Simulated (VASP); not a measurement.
# ScSi2 (P6/mmm) in VASP: further runs, part 2 of 2

VASP 6.6.1.

## Step 3: Electric field gradients, PBEsol (equal xx and yy strain of -2 %)

INCAR reads:

```
SYSTEM = ScSi2
  PREC = Accurate
  ENCUT = 400
  EDIFF = 1E-8
  ISMEAR = -1
  SIGMA = 0.05
  LREAL = .False.
  LASPH = .True.
  NELM = 120
  ALGO = Normal
  ISIF = 2
  LWAVE = .False.
  LCHARG = .False.
  GGA = PS
  LEFG = .True.
  NBANDS = 16
  GGA_COMPAT = .False.
```

KPOINTS reads:

```
regular mesh
0
Gamma
  13 13 11
  0 0 0
```

POSCAR reads:

```
ScSi2
1.0
    3.5867987364      0.0000000000      0.0000000000
   -1.7933993682      3.1062588240      0.0000000000
    0.0000000000      0.0000000000      3.8700000000
Sc Si
1 2
Direct
    0.0000000000      0.0000000000      0.0000000000
    0.3333333333      0.6666666667      0.5000000000
    0.6666666667      0.3333333333      0.5000000000
```

Potentials or basis: VASP PAW PBE potentials, release 64 (Sc_sv, Si).

On the command line:

```bash
cat potpaw_PBE.64/Sc_sv/POTCAR potpaw_PBE.64/Si/POTCAR > POTCAR
mpirun -np 1 vasp_std > vasp.out
```

OUTCAR:

```text
SYSTEM = ScSi2
   PREC = Accurate
   ENCUT = 400
   EDIFF = 1E-8
   ISMEAR = -1
   LREAL = .False.
   LASPH = .True.
   NELM = 120
   ISIF = 2
   GGA = PS

 ion  position               nearest neighbor table
   1  0.000  0.000  0.000-   2 2.83   3 2.83   2 2.83   3 2.83   3 2.83   3 2.83   2 2.83   2 2.83
                             3 2.83   3 2.83   2 2.83   2 2.83
   2  0.333  0.667  0.500-   3 2.07   3 2.07   3 2.07   1 2.83   1 2.83   1 2.83   1 2.83   1 2.83
                             1 2.83
   3  0.667  0.333  0.500-   2 2.07   2 2.07   2 2.07   1 2.83   1 2.83   1 2.83   1 2.83   1 2.83
                             1 2.83

  LATTYP: Found a hexagonal cell.
 ALAT       =     3.5867987364
 C/A-ratio  =     1.0789565527
[... 683 lines left out ...]
 ion       V_xx      V_yy      V_zz      V_xy      V_xz      V_yz
---------------------------------------------------------------------
   1       0.817     0.815    -1.632    -0.002     0.000    -0.000
   2     -10.702   -10.702    21.404    -0.000     0.000     0.000
   3     -10.702   -10.702    21.404    -0.000     0.000     0.000
---------------------------------------------------------------------

 Electric field gradients after diagonalization (V/A^2)
 (convention: |V_zz| > |V_xx| > |V_yy|)
----------------------------------------------------------------------
 ion       V_xx      V_yy      V_zz     asymmetry (V_yy - V_xx)/ V_zz
----------------------------------------------------------------------
   1       0.818     0.814    -1.632       0.002
   2     -10.702   -10.702    21.404       0.000
   3     -10.702   -10.702    21.404       0.000
----------------------------------------------------------------------

           NMR quadrupolar parameters

 Cq : quadrupolar parameter    Cq=e*Q*V_zz/h
 eta: asymmetry parameters     (V_yy - V_xx)/ V_zz
 Q  : nuclear electric quadrupole moment in mb (millibarn)
----------------------------------------------------------------------
 ion       Cq(MHz)       eta       Q (mb)
----------------------------------------------------------------------
   1      -0.004       0.002       1.000
   2       0.052       0.000       1.000
   3       0.052       0.000       1.000
----------------------------------------------------------------------
```

OSZICAR:

```text
N       E                     dE             d eps       ncg     rms          rms(c)
DAV:   1     0.100949435574E+03    0.10095E+03   -0.69763E+03  4072   0.921E+02
DAV:   2    -0.155928207332E+02   -0.11654E+03   -0.11372E+03  4176   0.300E+02
DAV:   3    -0.205121672288E+02   -0.49193E+01   -0.47672E+01  6192   0.580E+01
DAV:   4    -0.206046186281E+02   -0.92451E-01   -0.92396E-01  4800   0.818E+00
DAV:   5    -0.206075407015E+02   -0.29221E-02   -0.29218E-02  6176   0.141E+00    0.123E+01
DAV:   6    -0.182690676678E+02    0.23385E+01   -0.87173E+00  6664   0.278E+01    0.529E+00
DAV:   7    -0.182465917251E+02    0.22476E-01   -0.28505E-01  4816   0.365E+00    0.313E+00
DAV:   8    -0.182303688207E+02    0.16223E-01   -0.47245E-02  5856   0.231E+00    0.498E-01
DAV:   9    -0.182286265323E+02    0.17423E-02   -0.19136E-02  6384   0.145E+00    0.198E-01
DAV:  10    -0.182291706541E+02   -0.54412E-03   -0.10143E-02  6072   0.975E-01    0.177E-01
DAV:  11    -0.182283429868E+02    0.82767E-03   -0.41855E-03  6072   0.645E-01    0.109E-02
DAV:  12    -0.182283478640E+02   -0.48771E-05   -0.55052E-05  4408   0.499E-02    0.183E-02
DAV:  13    -0.182283474691E+02    0.39489E-06   -0.30241E-06  6560   0.188E-02    0.534E-03
DAV:  14    -0.182283477218E+02   -0.25278E-06   -0.14770E-06  6440   0.129E-02    0.608E-03
DAV:  15    -0.182283471967E+02    0.52518E-06   -0.14151E-06  6544   0.106E-02    0.115E-03
DAV:  16    -0.182283472298E+02   -0.33163E-07   -0.27057E-08  4432   0.117E-03    0.297E-04
DAV:  17    -0.182283472455E+02   -0.15637E-07   -0.36159E-09  2320   0.521E-04    0.131E-04
DAV:  18    -0.182283472464E+02   -0.89108E-09   -0.33787E-09  2792   0.364E-04
   1 F= -.18228347E+02 E0= -.18220777E+02  d E =-.151399E-01
```

Run time: 83 s. Hardware: 1 thread of Intel Xeon 8481C, shared host; peak memory 0.18 GiB.

What came out:

```
Free energy                             : -18.2283 eV
Pressure                                : 32.1 GPa
Band gap on the k mesh                  : zero (an odd number of electrons rules out a gap without spin polarisation)
Largest electric field gradient by atom : Sc -1.6; Si +21.4 V/Å²
```

Stress tensor (GPa, compression positive):
```
48.21  0.00  0.00
 0.00 48.21  0.00
 0.00  0.00 -0.17
```

Electric field gradients, principal values (V/Å²):
```csv
atom,least,middle,greatest (by size)
1 Sc,0.814,0.818,-1.632
2 Si,-10.702,-10.702,21.404
3 Si,-10.702,-10.702,21.404
```

Caveat: the cell differs from its parent crystal (equal xx and yy strain of -2 %); the stress differs along the axes, from -0 to 48 GPa; without QUAD_EFG the Cq values of the log hold for a quadrupole moment of 1 mb, not for the nuclei; the PAW data sets were made with another functional, which shifts forces and pressure a little; an odd number of electrons without spin polarisation forces a metal; a magnetic or distorted state may lie lower.
